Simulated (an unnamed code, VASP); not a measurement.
# One calculation of SnO, two programs

```
CELL_PARAMETERS angstrom
5.94413 -0.39986 -0.48872
-0.45815 7.00827 -0.20168
-0.46384 -0.19638 8.51102
ATOMIC_POSITIONS crystal
Sn 0.34868 0.29485 0.82688
Sn 0.12515 0.75207 0.85206
Sn 0.37623 0.58299 0.32780
Sn 0.03761 0.93715 0.47703
Sn 0.89664 0.36796 0.07273
Sn 0.38558 0.11432 0.23503
Sn 0.70137 0.81679 0.07906
Sn 0.59374 0.92423 0.66702
Sn 0.84643 0.41844 0.52590
O 0.67667 0.11968 0.11383
O 0.19289 0.02366 0.71144
O 0.36660 0.80562 0.16213
O 0.02972 0.46203 0.31820
O 0.18524 0.22118 0.03752
O 0.49229 0.76612 0.85494
O 0.82718 0.71953 0.57923
O 0.10746 0.46385 0.72518
O 0.32015 0.77520 0.50461
```

Alike in both runs: functional PBE; dispersion D3(BJ); k mesh 3 × 3 × 2; occupations gaussian, width 0.1 eV; no spin polarisation.

The unnamed code relaxed the structure, and its values are those at the end. VASP's run is a single point on that final structure, the one shown.

```csv
,VASP,unnamed code
version,VASP 6.6.1,unnamed code
potentials or method,"VASP PAW PBE potentials, release 64 (Sn_d, O)","scalar-relativistic, plane waves, PAW"
plane-wave cutoff (eV),520,420
valence electrons in the cell,180,180
```

```csv
,VASP,unnamed code,unnamed code less VASP
gap on the k mesh at the Fermi level (eV),1.47,1.48,+0.012
least direct gap on the mesh (eV),1.52,1.53,+0.012
rms of the force components (eV/Å),0.033,0.009,-0.0246
```

The unnamed code's warnings: relaxed geometry near dispersion switch.

Time and hardware:

- unnamed code: 102 s of wall time on 2 threads of an Intel Xeon at 2.7 GHz, started by `dft run input.yaml --threads 2 --pin off --max-ram 5120MiB --backend cpu --events-out ev --progress --plain --runs-dir out`.

Each run was timed once on a shared host, so it is rough. The unnamed code's time covers its whole relaxation, of 4 steps. The unnamed code was a development build.
